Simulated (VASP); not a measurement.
# MgMnP (P4/nmm) in VASP: single point with PBEsol

Aim: the single point of MgMnP with PBEsol.

Everything below comes from runs of VASP 6.6.1. Logs are shortened: lines on timing, memory, paths and dates and some standing lists are left out, and cuts for length are marked.

### 1 The cell of the first run

The structure is tetragonal, space group P4/nmm (No. 129). The conventional cell has a = 3.626 Å, b = 3.626 Å, c = 6.761 Å, α = 90.00°, β = 90.00°, γ = 90.00°. Mn (site symmetry -4m2) has 4 P at 2.17 Å and 4 Mn at 2.56 Å within 2.9 Å. P (site symmetry 4mm) has 4 Mn at 2.17 Å and 4 Mg at 2.84 Å within 2.9 Å. Mg (site symmetry 4mm) has 6 P at 2.84 to 3.62 Å and 4 Mn at 3.03 Å and 8 Mg at 3.20 to 3.63 Å within 3.7 Å.

### 2 Single point, PBEsol

File POSCAR:

```
MgMnP
1.0
    3.6258320000      0.0000000000      0.0000000000
    0.0000000000      3.6258320000      0.0000000000
    0.0000000000      0.0000000000      6.7612500000
Mn P Mg
2 2 2
Direct
    0.0000000000      0.0000000000      0.0000000000
    0.5000000000      0.5000000000      0.0000000000
    0.0000000000      0.5000000000      0.1764000000
    0.5000000000      0.0000000000      0.8236000000
    0.0000000000      0.5000000000      0.6414000000
    0.5000000000      0.0000000000      0.3586000000
```

File INCAR.step1:

```
PREC = Accurate ; ENCUT = 520
EDIFF = 1E-6 ; ISMEAR = -1
SIGMA = 0.1 ; LREAL = False
LASPH = True ; NELM = 120
ALGO = Normal ; ISIF = 2
LWAVE = False ; LCHARG = True
LMAXMIX = 4 ; GGA = PS
NBANDS = 29 ; GGA_COMPAT = False
NEDOS = 2001 ; LORBIT = 11
```

File KPOINTS.step1:

```
regular mesh
0
Gamma
  9 9 5
```

File INCAR.step2:

```
PREC = Accurate ; ENCUT = 520
EDIFF = 1E-6 ; ISMEAR = -5
SIGMA = 0.1 ; LREAL = False
LASPH = True ; NELM = 120
ALGO = Normal ; ISIF = 2
LWAVE = False ; LCHARG = False
LMAXMIX = 4 ; GGA = PS
LORBIT = 11 ; NBANDS = 29
NEDOS = 1001 ; ICHARG = 11
GGA_COMPAT = False
```

File KPOINTS.step2:

```
regular mesh
0
Gamma
  14 14 8
```

Potentials or basis: VASP PAW PBE potentials, release 64 (Mn_pv, P, Mg).

Run with:

```sh
> cat potpaw_PBE.64/Mn_pv/POTCAR potpaw_PBE.64/P/POTCAR potpaw_PBE.64/Mg/POTCAR > POTCAR
> cp INCAR.step1 INCAR
> cp KPOINTS.step1 KPOINTS
> mpirun -np 1 vasp_std > vasp.out
> cp INCAR.step2 INCAR
> cp KPOINTS.step2 KPOINTS
> mpirun -np 1 vasp_std > vasp.out
```

OUTCAR:

```text
PREC = Accurate
   ENCUT = 520
   EDIFF = 1E-6
   ISMEAR = -5
   LREAL = False
   LASPH = True
   NELM = 120
   ISIF = 2
   GGA = PS
   LORBIT = 11
   ICHARG = 11

 ion  position               nearest neighbor table
   1  0.000  0.000  0.000-   3 2.17   4 2.17   3 2.17   4 2.17   2 2.56   2 2.56   2 2.56   2 2.56
                             5 3.03   6 3.03   6 3.03   5 3.03
   2  0.500  0.500  0.000-   3 2.17   4 2.17   4 2.17   3 2.17   1 2.56   1 2.56   1 2.56   1 2.56
                             5 3.03   6 3.03   5 3.03   6 3.03
   3  0.000  0.500  0.176-   1 2.17   2 2.17   1 2.17   2 2.17   6 2.84   6 2.84   6 2.84   6 2.84
                             5 3.14
   4  0.500  0.000  0.824-   1 2.17   2 2.17   2 2.17   1 2.17   5 2.84   5 2.84   5 2.84   5 2.84
                             6 3.14
   5  0.000  0.500  0.641-   4 2.84   4 2.84   4 2.84   4 2.84   2 3.03   2 3.03   1 3.03   1 3.03
                             3 3.14   6 3.20   6 3.20   6 3.20   6 3.20
   6  0.500  0.000  0.359-   3 2.84   3 2.84   3 2.84   3 2.84   2 3.03   1 3.03   1 3.03   2 3.03
                             4 3.14   5 3.20   5 3.20   5 3.20   5 3.20

  LATTYP: Found a simple tetragonal cell.
 ALAT       =     3.6258320000
 C/A-ratio  =     1.8647444228

  Lattice vectors:

 A1 = (   3.6258320000,   0.0000000000,   0.0000000000)
 A2 = (   0.0000000000,   3.6258320000,   0.0000000000)
 A3 = (   0.0000000000,   0.0000000000,   6.7612500000)

Analysis of symmetry for initial positions (statically):
=====================================================================
 Subroutine PRICEL returns:
 Original cell was already a primitive cell.

 Routine SETGRP: Setting up the symmetry group for a
 simple tetragonal supercell.

 Subroutine GETGRP returns: Found 16 space group operations
 (whereof  8 operations were pure point group operations)
 out of a pool of 16 trial point group operations.

The static configuration has the point symmetry D_2d.
 The point group associated with its full space group is D_4h.

Analysis of symmetry for dynamics (positions and initial velocities):
=====================================================================
 Subroutine PRICEL returns:
 Original cell was already a primitive cell.

 Routine SETGRP: Setting up the symmetry group for a
 simple tetragonal supercell.

 Subroutine GETGRP returns: Found 16 space group operations
 (whereof  8 operations were pure point group operations)
 out of a pool of 16 trial point group operations.

The dynamic configuration has the point symmetry D_2d.
 The point group associated with its full space group is D_4h.

 Subroutine INISYM returns: Found 16 space group operations
 (whereof  8 operations are pure point group operations),
 and found     1 'primitive' translations

----------------------------------------------------------------------------------------

                                     Primitive cell

  volume of cell :      88.8878

  direct lattice vectors                    reciprocal lattice vectors
     3.625832000  0.000000000  0.000000000     0.275798768  0.000000000  0.000000000
     0.000000000  3.625832000  0.000000000     0.000000000  0.275798768  0.000000000
     0.000000000  0.000000000  6.761250000     0.000000000  0.000000000  0.147901645

  length of vectors
     3.625832000  3.625832000  6.761250000     0.275798768  0.275798768  0.147901645

  position of ions in fractional coordinates (direct lattice)
     0.000000000  0.000000000  0.000000000
     0.500000000  0.500000000  0.000000000
     0.000000000  0.500000000  0.176400000
     0.500000000  0.000000000  0.823600000
     0.000000000  0.500000000  0.641400000
     0.500000000  0.000000000  0.358600000

  ion indices of the primitive-cell ions
   primitive index   ion index
                 1           1
                 2           2
                 3           3
                 4           4
                 5           5
                 6           6

----------------------------------------------------------------------------------------

 KPOINTS: regular mesh

Automatic generation of k-mesh.
 Grid dimensions read from file:
 generate k-points for:   14   14    8

 Generating k-lattice:

  Cartesian coordinates                     Fractional coordinates (reciprocal lattice)
     0.019699912  0.000000000  0.000000000     0.071428571  0.000000000  0.000000000
     0.000000000  0.019699912  0.000000000     0.000000000  0.071428571  0.000000000
     0.000000000  0.000000000  0.018487706     0.000000000  0.000000000  0.125000000

  Length of vectors
     0.019699912  0.019699912  0.018487706

  Shift w.r.t. Gamma in fractional coordinates (k-lattice)
     0.000000000  0.000000000  0.000000000

 TETIRR: Found   2352 inequivalent tetrahedra from     9408

 Subroutine IBZKPT returns following result:
 ===========================================

 Found    180 irreducible k-points:

 Following reciprocal coordinates:
            Coordinates               Weight
  0.000000  0.000000  0.000000      1.000000
  0.071429  0.000000  0.000000      4.000000
  0.142857  0.000000  0.000000      4.000000
  0.214286  0.000000  0.000000      4.000000
  0.285714  0.000000  0.000000      4.000000
  0.357143  0.000000  0.000000      4.000000
[... 16 lines left out ...]
  0.285714  0.214286  0.000000      8.000000
  0.357143  0.214286  0.000000      8.000000
 [... further k-points ...]
   k-points           NKPTS =    180   k-points in BZ     NKDIM =    180   number of bands    NBANDS=     29
   number of dos      NEDOS =   1001   number of ions     NIONS =      6
   total plane-waves  NPLWV =  39200
   dimension x,y,z NGX =    28 NGY =   28 NGZ =   50
   dimension x,y,z NGXF=    56 NGYF=   56 NGZF=  100
   ions per type =               2   2   2
   NGX,Y,Z   is equivalent  to a cutoff of  12.84, 12.84, 12.29 a.u.
   NGXF,Y,Z  is equivalent  to a cutoff of  25.68, 25.68, 24.59 a.u.
 SYSTEM =  unknown system
   PREC   = accura    normal or accurate (medium, high low for compatibility)
   ISTART =      0    job   : 0-new  1-cont  2-samecut
   ICHARG =     11    charge: 1-file 2-atom 10-const
   ISPIN  =      1    spin polarized calculation?
   LNONCOLLINEAR =      F non collinear calculations
   LSORBIT =      F    spin-orbit coupling
   LASPH  =      T    aspherical Exc in radial PAW
   ENCUT  =  520.0 eV  38.22 Ry    6.18 a.u.   6.74  6.74 12.57*2*pi/ulx,y,z
   NELM   =    120;   NELMIN=  2; NELMDL=  0     # of ELM steps
   EDIFF  = 0.1E-05   stopping-criterion for ELM
   LREAL  =      F    real-space projection
   EDIFFG = 0.1E-04   stopping-criterion for IOM
   NSW    =      0    number of steps for IOM
   IBRION =     -1    ionic relax: 0-MD 1-quasi-New 2-CG
   NFREE  =      0    steps in history (QN), initial steepest desc. (CG)
   ISIF   =      2    stress and relaxation
   ISYM   =      2    0-nonsym 1-usesym 2-fastsym
   POTIM  = 0.5000    time-step for ionic-motion
   TEBEG  =    0.0;   TEEND  =   0.0 temperature during run
   PSTRESS=    0.0 pullay stress
   NELECT =      40.0000    total number of electrons
   NUPDOWN=      -1.0000    fix difference up-down
   EMIN   =  10.00;   EMAX   =-10.00  energy-range for DOS
   EFERMI =   0.00;   METHOD = LEGACY
   ISMEAR =    -5;   SIGMA  =   0.10  broadening in eV -4-tet -1-fermi 0-gaus
   EFERMI_NEDOS =   21; number of points for ismear=-14 and -15
   IALGO  =     38    algorithm
   IMIX   =      4    mixing-type and parameters
     AMIX     =   0.40;   BMIX     =  1.00
     AMIX_MAG =   1.60;   BMIX_MAG =  1.00
  volume/ion in A,a.u.               =      14.81        99.97
  Fermi-wavevector in a.u.,A,eV,Ry     =   1.254529  2.370716 21.413435  1.573843
  Thomas-Fermi vector in A             =   2.388330
   LORBIT       =     11    0 simple, 1 ext, 2 COOP (PROOUT), +10 PAW based schemes
   GGA     = PS    functional components
   LHFCALC =     F    Hartree Fock is set to
   AEXX    =    0.0000 exact exchange contribution
   IVDW    =     0    specifies the selected vdW correction
   LEPSILON=     F    determine dielectric tensor
   LRPA    =     F    only Hartree local field effects (RPA)
 non-spin polarized calculation
 Fermi weights with tetrahedron method with Bloechl corrections
  energy-cutoff  :      520.00
  volume of cell :       88.89
 maximum number of plane-waves:      2424
 NGX is ok and might be reduce to    28

 number of electron      39.9999991 magnetization

 Free energy of the ion-electron system (eV)
  ---------------------------------------------------
  ext. energy  EPLUGINS =         0.00000000
  ---------------------------------------------------
  free energy    TOTEN  =       -36.70227465 eV

  energy without entropy =      -36.70227465  energy(sigma->0) =      -36.70227465

 E-fermi :   7.2396     XC(G=0): -10.9529

 val. band max:        7.2552787829   @ k =   0.0714   0.0000   0.2500
 cond. band min:       7.1838650134   @ k =   0.5000   0.2857   0.5000
 fundamental gap:     -0.0714137695
 Fermi energy:         7.2396017872

 k-point     1 :       0.0000    0.0000    0.0000
  band No.  band energies     occupation
      1     -40.4799      2.00000
      2     -40.4799      2.00000
      3     -40.3197      2.00000
      4     -40.2426      2.00000
      5     -40.1938      2.00000
      6     -40.1938      2.00000
[... 21 lines left out ...]
     28      11.6758      0.00000
     29      11.9676      0.00000

 k-point     2 :       0.0714    0.0000    0.0000
  band No.  band energies     occupation
      1     -40.4769      2.00000
      2     -40.4764      2.00000
      3     -40.3187      2.00000
      4     -40.2436      2.00000
      5     -40.1978      2.00000
      6     -40.1974      2.00000
[... 696 lines left out ...]
 k-point    24 :       0.3571    0.2143    0.0000
  band No.  band energies     occupation
      1     -40.4931      2.00000
      2     -40.3970      2.00000
      3     -40.2934      2.00000
      4     -40.2889      2.00000
      5     -40.2670      2.00000
      6     -40.1912      2.00000
[... 21 lines left out ...]
     28      12.2936      0.00000
     29      12.9091      0.00000

 [... further k-points ...]
[... 5 lines left out ...]
  --------------------------------------------------------------------------------------
  -------------------------------------------------------------------------------------
  Total        4.8225389      4.8225389     -0.2740184      0.0000000      0.0000000      0.0000000
  in kB       86.9248549     86.9248549     -4.9391020      0.0000000      0.0000000      0.0000000
  external PRESSURE =      56.3035359 kB  Pullay stress =       0.0000000 kB

 VOLUME and BASIS-vectors are now :
 -----------------------------------------------------------------------------
  energy-cutoff  :      520.00
  volume of cell :       88.89
      direct lattice vectors                 reciprocal lattice vectors
     3.625832000  0.000000000  0.000000000     0.275798768  0.000000000  0.000000000
     0.000000000  3.625832000  0.000000000     0.000000000  0.275798768  0.000000000
     0.000000000  0.000000000  6.761250000     0.000000000  0.000000000  0.147901645

 POSITION                                       TOTAL-FORCE (eV/Angst)
 -----------------------------------------------------------------------------------
      0.00000      0.00000      0.00000         0.000000     -0.000000      0.000000
      1.81292      1.81292      0.00000         0.000000      0.000000      0.000000
      0.00000      1.81292      1.19268         0.000000     -0.000000      1.358136
      1.81292      0.00000      5.56857         0.000000     -0.000000     -1.358136
      0.00000      1.81292      4.33667        -0.000000     -0.000000      0.626405
      1.81292      0.00000      2.42458         0.000000     -0.000000     -0.626405
 -----------------------------------------------------------------------------------
    total drift:                                0.000000      0.000000     -0.000000

  FREE ENERGIE OF THE ION-ELECTRON SYSTEM (eV)
  ---------------------------------------------------
  free  energy   TOTEN  =       -36.7022746474 eV

  energy  without entropy=      -36.7022746474  energy(sigma->0) =      -36.70227465

 total charge

# of ion       s       p       d       tot
------------------------------------------
    1        0.375   6.427   5.470  12.272
    2        0.375   6.427   5.470  12.272
    3        1.020   1.520   0.000   2.540
    4        1.020   1.520   0.000   2.540
    5        0.170   0.121   0.026   0.318
    6        0.170   0.121   0.026   0.318
--------------------------------------------------
tot          3.131  16.136  10.993  30.260
```

Run time: 5.5 min. Hardware: 1 thread of Intel Xeon 8481C, shared host; peak memory 0.5 GiB.

What came out:

```
Valence electrons inside the program's atomic spheres : Mn 12.27; P 2.54; Mg 0.32
```

Caveat: the PAW data sets were made with another functional, which shifts forces and pressure a little; the run has no spin polarisation. Spin polarisation is off, so any magnetic state and its effect on volume and gap are missing.
